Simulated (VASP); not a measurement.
# SrB2Ir2 in VASP: further runs, part 2 of 2

VASP 6.6.1. Earlier steps stand in the parts before.

### Step 3. Single point, PBE

Contents of INCAR:

```
SYSTEM = SrB2Ir2
ALGO = Normal
EDIFF = 1E-6
ENCUT = 420
GGA = PE
GGA_COMPAT = .FALSE.
ISIF = 2
ISMEAR = -1
LASPH = .TRUE.
LCHARG = .FALSE.
LREAL = .FALSE.
LWAVE = .FALSE.
NBANDS = 45
NELM = 120
PREC = Accurate
SIGMA = 0.1
```

Contents of KPOINTS:

```
k-points
0
G
  3 3 3
  0 0 0
```

Contents of POSCAR:

```
SrB2Ir2
1.0
    5.8515230000      0.6959720000     -0.5377820000
   -0.0917250000      4.8115060000     -1.4977710000
   -0.4073800000      3.6512040000      4.5703880000
Sr B Ir
2 4 4
Direct
    0.9371554412      0.8498688055      0.2714527034
    0.4055693732      0.0397496582      0.0513242626
    0.2547859913      0.4773741680      0.6347315600
    0.7413699225      0.4185952243      0.2497827728
    0.7936110011      0.6322704000      0.9385561971
    0.4353298994      0.4726068199      0.3731922483
    0.1687809996      0.0852955328      0.5839466056
    0.5456252626      0.7598468898      0.5851166424
    0.1720059798      0.6074168631      0.9547808813
    0.7154084032      0.1862611480      0.6622070834
```

Potentials or basis: VASP PAW PBE potentials, release 64 (Sr_sv, B, Ir).

On the command line:

```bash
cat potpaw_PBE.64/Sr_sv/POTCAR potpaw_PBE.64/B/POTCAR potpaw_PBE.64/Ir/POTCAR > POTCAR
mpirun -np 1 vasp_std > vasp.out
```

Wall time 95 s (1 thread of Intel Xeon 8481C, shared host); peak memory 0.26 GiB.

Results (log left out):

```
Free energy            : -60.6195 eV
Pressure               : -6.7 GPa
Largest force          : 3.253 eV/Å
Band gap on the k mesh : 0.03 eV (least direct gap 0.07 eV)
```

Forces on the atoms (eV/Å):
```
Sr  -0.003  0.902  0.232
Sr   0.930  0.782  0.610
B    1.049  0.161 -0.437
B   -1.554  0.119  0.231
B    0.297 -0.625 -0.030
B   -0.035 -0.326  0.836
Ir   0.238  2.942 -1.369
Ir  -0.620 -1.218  2.732
Ir  -0.867 -1.450 -0.541
Ir   0.565 -1.288 -2.265
```

Stress tensor (GPa, compression positive):
```
 -3.98  -1.62   1.27
 -1.62  -5.18  -2.07
  1.27  -2.07 -10.88
```

Levels at points of the mesh, in eV from the valence-band top:
```
           k point  band 32  band 33  band 34  band 35  band 36  band 37
(0.00, 0.00, 0.00)    -0.76    -0.43    -0.09     0.20     0.46     0.90
```

Caveat: the k points lie up to 0.45 Å⁻¹ apart; the smearing spreads over this small gap; spin-orbit coupling is left out, which moves the levels of the heavy elements.

### Step 4. Single point, PBE

Contents of INCAR:

```
PREC = Accurate ; ENCUT = 420
EDIFF = 1E-6 ; ISMEAR = -1
SIGMA = 0.1 ; LREAL = False
LASPH = True ; NELM = 120
ALGO = Normal ; ISIF = 2
LWAVE = False ; LCHARG = True
GGA = PE ; LELF = True
LVHAR = True ; NBANDS = 45
GGA_COMPAT = False
```

Contents of KPOINTS:

```
regular mesh
0
Gamma
  3 3 3
```

Contents of POSCAR:

```
SrB2Ir2
1.0
    5.8515230000      0.6959720000     -0.5377820000
   -0.0917250000      4.8115060000     -1.4977710000
   -0.4073800000      3.6512040000      4.5703880000
Sr B Ir
2 4 4
Direct
    0.9374434800      0.8531633395      0.2720842383
    0.4063524497      0.0422820991      0.0525710148
    0.2761361549      0.4736387419      0.6361469586
    0.7198487195      0.4260935570      0.2458218552
    0.7994341241      0.6192320960      0.9389859587
    0.4305425961      0.4477149622      0.3905794311
    0.1692401038      0.0869949037      0.5844929851
    0.5443822923      0.7564518382      0.5876723429
    0.1714258467      0.6075991096      0.9529217346
    0.7165193423      0.1863422496      0.6600794555
```

Potentials or basis: VASP PAW PBE potentials, release 64 (Sr_sv, B, Ir).

On the command line:

```bash
cat potpaw_PBE.64/Sr_sv/POTCAR potpaw_PBE.64/B/POTCAR potpaw_PBE.64/Ir/POTCAR > POTCAR
mpirun -np 1 vasp_std > vasp.out
```

OUTCAR:

```text
PREC = Accurate
   ENCUT = 420
   EDIFF = 1E-6
   ISMEAR = -1
   LREAL = False
   LASPH = True
   NELM = 120
   ISIF = 2
   GGA = PE

 ion  position               nearest neighbor table
   1  0.937  0.853  0.272-   4 2.68   5 2.75   3 2.79   7 2.87   9 2.93   4 2.96   8 3.04   2 3.21
                             6 3.23   2 3.24  10 3.44  10 3.51   5 3.59   7 3.66  10 3.75   8 3.82
   2  0.406  0.042  0.053-   3 2.60   9 2.85   6 2.91   7 2.92   9 2.94   8 2.94  10 2.98   4 3.18
                             1 3.21   5 3.23   1 3.24   4 3.26   6 3.33   7 3.57   8 3.61   8 3.86
   3  0.276  0.474  0.636-   6 1.79   8 2.22   7 2.23   9 2.29   2 2.60   1 2.79  10 2.79
   4  0.720  0.426  0.246-   5 1.83   6 1.97  10 2.29   1 2.68   1 2.96   2 3.18   2 3.26
   5  0.799  0.619  0.939-   4 1.83   9 2.19   8 2.30  10 2.69   1 2.75   2 3.23   1 3.59
[... 894 lines left out ...]
  energy-cutoff  :      420.00
  volume of cell :      160.52
      direct lattice vectors                 reciprocal lattice vectors
     5.851523000  0.695972000 -0.537782000     0.171063451  0.006412786  0.010124620
    -0.091725000  4.811506000 -1.497771000    -0.032048416  0.165241949 -0.134865563
    -0.407380000  3.651204000  4.570388000     0.009625804  0.054906341  0.175794070

 POSITION                                       TOTAL-FORCE (eV/Angst)
 -----------------------------------------------------------------------------------
      5.29637      5.75087     -0.53845         0.077085      0.634305      0.380619
      2.35249      0.67820     -0.04159         0.911550      0.444275      0.970826
      1.31322      4.79380      2.04954         0.259212      0.296592     -0.425667
      4.07298      3.44869      0.09819        -1.549455      0.222858      0.246961
      4.23858      6.96425      2.93414         0.062846     -0.457603      0.095061
      2.31915      3.87991      0.88299         0.088340     -0.464512     -0.293871
      0.74422      2.67047      2.45005         0.473901      3.036442     -1.190077
      2.87667      6.16426      1.26014        -0.248827     -1.003868      2.650062
      0.55917      6.52209      3.35299        -0.963283     -1.442761     -0.623873
      3.90673      3.80535      2.35239         0.888631     -1.265726     -1.810040
 -----------------------------------------------------------------------------------
    total drift:                                0.000150      0.000260     -0.000332

  FREE ENERGIE OF THE ION-ELECTRON SYSTEM (eV)
  ---------------------------------------------------
  free  energy   TOTEN  =       -61.1658043858 eV

  energy  without entropy=      -60.9238849533  energy(sigma->0) =      -61.04484467
```

stdout:

```text
POSCAR found type information on POSCAR SrB Ir
 POSCAR found :  3 types and      10 ions
 scaLAPACK will be used
 LDA part: xc-table for (Slater+PW92), standard interpolation
 POSCAR, INCAR and KPOINTS ok, starting setup
 FFT: planning ... GRIDC
 FFT: planning ... GRID_SOFT
 FFT: planning ... GRID
 WAVECAR not read
 entering main loop
```

Run time: 89 s. Hardware: 1 thread of Intel Xeon 8481C, shared host; peak memory 0.26 GiB.

What came out:

```yaml
Free_energy: -61.1658 eV
Pressure: -6.1 GPa
Largest_force: 3.296 eV/Å
Band_gap_on_the_k_mesh: zero (bands 34 and 35 overlap by 0.01 eV)
```

Forces in eV/Å, atoms in the order of the input:
```
Sr   0.077  0.634  0.381
Sr   0.912  0.444  0.971
B    0.259  0.297 -0.426
B   -1.549  0.223  0.247
B    0.063 -0.458  0.095
B    0.088 -0.465 -0.294
Ir   0.474  3.036 -1.190
Ir  -0.249 -1.004  2.650
Ir  -0.963 -1.443 -0.624
Ir   0.889 -1.266 -1.810
```

Caveat: the k points lie up to 0.45 Å⁻¹ apart; spin-orbit coupling is left out, which moves the levels of the heavy elements.

### Step 5. Summary

```csv
cell,gap on the mesh (eV),pressure (GPa),largest force (eV/Å)
"as given, atomic positions A",0.03,-6.6,3.23
"as given, atomic positions B",0.03,-6.7,3.25
"as given, atomic positions C",none,-6.1,3.30
```

Alike in all rows: task single point; level PBE; potentials or basis VASP PAW PBE potentials, release 64 (Sr_sv, B, Ir); no spin polarisation; k mesh 3 × 3 × 3; cutoff (eV) 420; smearing fermi-dirac 0.1 eV.

Caveats: all runs use coarse meshes; spin-orbit coupling is left out, which moves the levels of the heavy elements; the smearing spreads over this small gap (at least some runs).

Total energies depend on the potentials used, so only differences within one code and one set of settings carry meaning.
